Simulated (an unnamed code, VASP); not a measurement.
AgRh: VASP beside the unnamed code

```
CELL_PARAMETERS angstrom
2.72089 0.00000 0.00000
-1.36044 2.35636 0.00000
0.00000 0.00000 4.71044
ATOMIC_POSITIONS crystal
Ag 0.00000 0.00000 0.50000
Rh 0.66667 0.33333 0.00000
```

Alike in both runs: task single point; functional r2SCAN; k mesh 11 × 11 × 6; occupations fermi-dirac, width 0.05 eV; no spin polarisation.

```csv
,VASP,unnamed code
version,VASP 6.6.1,unnamed code
potentials or method,"VASP PAW PBE potentials, release 64 (Ag_sv_GW, Rh_sv_GW)",unnamed-code PAW
plane-wave cutoff (eV),690,500
valence electrons in the cell,36,36
```

```csv
,VASP,unnamed code,unnamed code less VASP
gap on the k mesh at the Fermi level (eV),none,none,-
pressure (GPa),3.8,3.6,-0.13
"traceless stress, the component that is largest in VASP (GPa)",-1.20,-1.19,+0.007
```

VASP's potentials were made for PBE, not for r2SCAN. A gap of «none» marks a metal or a gap that the smearing closes. The functional is the same, so the differences come from potentials, cutoffs and numerics.

Run times:

- unnamed code: 5.5 s of wall time on 2 threads of an Arm Neoverse V1, started by `dft run input.yaml --threads 2 --pin off --max-ram 5632MiB --backend cpu --events-out ev --progress --plain --runs-dir out`.

Each run was timed once on a host shared with other jobs, which can slow it. A time includes anything else that the run computed. The unnamed code was a development build.
